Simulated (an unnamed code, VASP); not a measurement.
**RbBr: VASP beside the unnamed code**

```xyz
2
Lattice="0.0000 3.4608 3.4608 3.6487 0.0000 3.4608 3.6487 3.4608 0.0000" Properties=species:S:1:pos:R:3 pbc="T T T"
Rb    0.0000    0.0000    0.0000
Br    3.6487    3.4608    3.4608
```

Change from the starting cell: uniaxial_x strain +5.4%.

Alike in both runs: task single point; functional PBE; k mesh 6 × 6 × 6; occupations fermi-dirac, width 0.02 eV; no spin polarisation.

|  | VASP | unnamed code |
| --- | --- | --- |
| version | VASP 6.6.1 | unnamed code |
| potentials or method | VASP PAW PBE potentials, release 64 (Rb_sv, Br) | plane waves, PAW |
| plane-wave cutoff (eV) | 520 | 420 |
| valence electrons in the cell | 16 | 16 |

```tsv
	VASP	unnamed code	unnamed code less VASP
gap on the k mesh at the Fermi level (eV)	4.15	4.15	+0.002
pressure (GPa)	0.0	0.0	-0.02
traceless stress, the component that is largest in VASP (GPa)	-0.68	-0.67	+0.008
```
